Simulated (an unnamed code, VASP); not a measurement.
## One calculation of Zr, two programs

File INCAR:

```
SYSTEM = Zr
PREC = Accurate
ENCUT = 500
EDIFF = 1E-7
ISMEAR = -1
SIGMA = 0.1
LREAL = .False.
LASPH = .True.
NELM = 120
ALGO = Normal
ISIF = 3
LWAVE = .False.
LCHARG = .False.
GGA = PE
IBRION = 2
NSW = 80
EDIFFG = -0.01
GGA_COMPAT = .False.
NELMIN = 4
```

The input KPOINTS:

```
regular mesh
0
Gamma
  12 12 12
  0 0 0
```

File POSCAR:

```
Zr
1.0
   -1.7987839886      1.7987839886      1.7987839886
    1.7987839886     -1.7987839886      1.7987839886
    1.7987839886      1.7987839886     -1.7987839886
Zr
1
Direct
    0.0000000000      0.0000000000      0.0000000000
```

Input for the unnamed code:

```yaml
crystal:
  lattice:
    - [-1.7987839886, 1.7987839886, 1.7987839886]
    - [1.7987839886, -1.7987839886, 1.7987839886]
    - [1.7987839886, 1.7987839886, -1.7987839886]
  atoms:
    - { symbol: Zr, position: [0.0, 0.0, 0.0] }
hamiltonian:
  xc: pbe
  pseudopotentials:
    kind: paw
    paw:
      Zr: "pseudopotentials/Zr.paw"
basis:
  ecutwfc: 420
  fft_grid_basis: typed
kpoints:
  mp_grid: { grid: [12, 12, 12], shift: [0, 0, 0] }
magnetization:
  spin_polarized: false
scf:
  occupations: { method: fermi_dirac, width: 0.1 }
relax:
  max_steps: 60
  f_tol: 0.01
  cell: {}
```

Alike in both runs: task relaxation of cell and atoms; functional PBE; k mesh 12 × 12 × 12; occupations fermi-dirac, width 0.1 eV; no spin polarisation.

|  | VASP | unnamed code |
| --- | --- | --- |
| version | VASP 6.6.1 | unnamed code |
| potentials or method | VASP PAW PBE potentials, release 64 (Zr_sv) | plane waves (420 eV) with PAW, scalar-relativistic |
| plane-wave cutoff (eV) | 500 | 420 |
| valence electrons in the cell | 12 | 12 |

VASP gave:

| Property | Result |
| --- | --- |
| relaxed volume (Å³/atom) | 22.93 |
| relaxed length of the cell vector where the two differ most in proportion (Å) | 3.100 |

Which values does the unnamed code return?

Relaxed volume (Å³/atom): 22.92; relaxed length of the cell vector where the two differ most in proportion (Å): 3.100.

Cost of the runs:

- unnamed code: 6.4 s of wall time on 1 thread of an Intel Xeon Platinum 8259CL (Skylake/Cascade Lake), started by `dft run input.yaml --threads 1 --pin off --max-ram 3584MiB --backend cpu --events-out ev --progress --plain --runs-dir out`.

Each run was timed once on a host shared with other jobs, which can slow it. The unnamed code's time covers its whole relaxation, of 4 steps. The unnamed code was a development build. These times show the scale of the cost.
